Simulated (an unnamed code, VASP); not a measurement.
One calculation of CdSe, two programs

File POSCAR:

```
CdSe
1.0
    4.5134249099      0.0000000000      0.0000000000
   -2.2567124550      3.9087406301      0.0000000000
    0.0000000000      0.0000000000      7.0152000000
Cd Se
2 2
Direct
    0.6666666667      0.3333333333      0.0000000000
    0.3333333333      0.6666666667      0.5000000000
    0.6666666667      0.3333333333      0.3750000000
    0.3333333333      0.6666666667      0.8750000000
```

The input INCAR.step1:

```
SYSTEM = CdSe
PREC = Accurate
ENCUT = 520
ISMEAR = 0
SIGMA = 0.05
LREAL = .FALSE.
LASPH = .TRUE.
NELM = 80
NBANDS = 26
GGA = PE
ALGO = Normal
EDIFF = 1E-4
LWAVE = .TRUE.
LCHARG = .FALSE.
```

File INCAR.step2:

```
SYSTEM = CdSe
PREC = Accurate
ENCUT = 520
EDIFF = 1E-7
ISMEAR = 0
SIGMA = 0.05
LREAL = .FALSE.
LASPH = .TRUE.
NELM = 80
ALGO = Normal
ISIF = 2
LWAVE = .FALSE.
LCHARG = .FALSE.
METAGGA = R2SCAN
LMIXTAU = .TRUE.
NBANDS = 26
ISTART = 1
```

The input KPOINTS:

```
regular mesh
0
G
  6 6 4
  0 0 0
```

Input for the unnamed code:

```yaml
crystal:
  lattice:
    - [4.5134249099, 0.0, 0.0]
    - [-2.256712455, 3.9087406301, 0.0]
    - [0.0, 0.0, 7.0152]
  atoms:
    - { symbol: Cd, position: [0.6666666667, 0.3333333333, 0.0] }
    - { symbol: Cd, position: [0.3333333333, 0.6666666667, 0.5] }
    - { symbol: Se, position: [0.6666666667, 0.3333333333, 0.375] }
    - { symbol: Se, position: [0.3333333333, 0.6666666667, 0.875] }
basis:
  ecutwfc: 500
kpoints:
  mp_grid: { grid: [6, 6, 4] }
hamiltonian:
  xc: r2scan
scf:
  occupations: { method: gaussian, width: 0.05 }
output:
  forces: true
  stress: true
  eigenvalues: true
  write_density: true
  write_potential: true
  elf: true
  volumetric_format: npy
```

Change from the starting cell: strain +0.050 along x and y, +0.000 along z, atoms carried along.

Alike in both runs: task single point; functional r2SCAN; k mesh 6 × 6 × 4; occupations gaussian, width 0.05 eV; no spin polarisation.

```csv
,VASP,unnamed code
version,VASP 6.6.1,unnamed code
potentials or method,"VASP PAW PBE potentials, release 64 (Cd, Se)","scalar-relativistic, plane waves, PAW"
plane-wave cutoff (eV),520,500
valence electrons in the cell,36,72
```

```csv
,VASP,unnamed code,unnamed code less VASP
gap on the k mesh at the Fermi level (eV),0.93,0.95,+0.013
least direct gap on the mesh (eV),0.93,0.95,+0.013
pressure (GPa),-2.7,-2.8,-0.18
"traceless stress, the component that is largest in VASP (GPa)",2.42,2.36,-0.056
rms of the force components (eV/Å),0.174,0.169,-0.0055
```

VASP's potentials were made for PBE, not for r2SCAN. Atom by atom the forces differ by 0.005 eV/Å (rms over components). VASP's potentials hold 36 valence electrons a cell and the unnamed code's 72, so a difference there can come from the potentials and not from the codes.

Cost of the runs:

|  | unnamed code | VASP |
| --- | --- | --- |
| wall time | 21 s | not given |
| run on | 1 thread | 1 core |
| processor | Arm Neoverse V2 | Intel Xeon 8259CL |
| launch command | `dft run input.yaml --threads 1 --pin off --max-ram 2560MiB --backend cpu --events-out ev --progress --plain --runs-dir out` | `mpirun -np 1 vasp_std > vasp.out` |

Each run was timed once on a host shared with other jobs, which can slow it. A run may also have computed things that aren't shown. The unnamed code was a development build. These times show the scale of the cost.
